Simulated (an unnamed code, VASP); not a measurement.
**One calculation of WSe2, two programs**

Contents of INCAR:

```
PREC = Accurate
ENCUT = 500
EDIFF = 1E-6
ISMEAR = 0
SIGMA = 0.05
LREAL = F
LASPH = T
NELM = 120
ALGO = Normal
ISIF = 2
LWAVE = F
LCHARG = T
LELF = T
LVHAR = T
NBANDS = 20
GGA_COMPAT = F
```

Contents of KPOINTS:

```
Automatic mesh
0
Gamma
  9 9 2
```

Contents of POSCAR:

```
WSe2
1.0
    3.3772833224      0.0000000000      0.0000000000
   -1.6886416612      2.9248131530      0.0000000000
    0.0000000000      0.0000000000     16.6603124568
W Se
1 2
Direct
    0.0000000000      0.0000000000     -0.0030940386
    0.3333333333      0.6666666667      0.1035294014
    0.3333333333      0.6666666667      0.9036733446
```

Input for the unnamed code:

```yaml
crystal:
  lattice:
    - [3.3772833224, 0.0, 0.0]
    - [-1.6886416612, 2.924813153, 0.0]
    - [0.0, 0.0, 16.6603124568]
  atoms:
    - { symbol: W, position: [0.0, 0.0, -0.0030940386] }
    - { symbol: Se, position: [0.3333333333, 0.6666666667, 0.1035294014] }
    - { symbol: Se, position: [0.3333333333, 0.6666666667, 0.9036733446] }
basis:
  ecutwfc: 420
kpoints:
  mp_grid: { grid: [9, 9, 2] }
hamiltonian:
  xc: lda
  pseudopotentials: { kind: paw, paw: { folder: soft_1 } }
scf:
  occupations: { method: gaussian, width: 0.05 }
output:
  forces: true
  stress: true
  eigenvalues: true
```

Change from the starting cell: mode 9 frozen in at -0.060 Å, equal normal strain along x and y +0.0400.

Alike in both runs: task single point; functional LDA; k mesh 9 × 9 × 2; occupations gaussian, width 0.05 eV; no spin polarisation.

|  | VASP | unnamed code |
| --- | --- | --- |
| version | VASP 6.6.1 | unnamed code |
| potentials or method | VASP PAW LDA potentials, release 64 (W_sv, Se), cutoff 500 eV | scalar-relativistic, plane waves, PAW |
| valence electrons in the cell | 26 | 46 |

VASP gave:

* gap on the k mesh at the Fermi level (eV): 1.29
* least direct gap on the mesh (eV): 1.36
* rms of the force components (eV/Å): 1.182

Question: Which values does the unnamed code return?

Answer: gap on the k mesh at the Fermi level (eV): 1.30; least direct gap on the mesh (eV): 1.36; rms of the force components (eV/Å): 1.179.

LDA's correlation is that of Perdew and Zunger in VASP and of Perdew and Wang (1992) in the unnamed code. Atom by atom the forces differ by 0.042 eV/Å (rms over components). VASP's potentials hold 26 valence electrons a cell and the unnamed code's 46, so a difference there can come from the potentials and not from the codes.

Neither program's run includes spin-orbit coupling.

Run times:

|  | unnamed code | VASP |
| --- | --- | --- |
| wall time | 16 s | not given |
| run on | 1 thread | 1 core |
| processor | Arm Neoverse N1 | Intel Xeon Platinum 8488C (Sapphire Rapids) |
| launch command | `dft run input.yaml --threads 1 --pin off --max-ram 2048MiB --backend cpu --events-out ev --progress --plain --runs-dir out` | `mpirun -np 1 vasp_std > vasp.out` |

Each time is that of a single run on a shared host, so it is rough. A run may also have computed things that aren't shown. The unnamed code was a development build. These times show the scale of the cost.
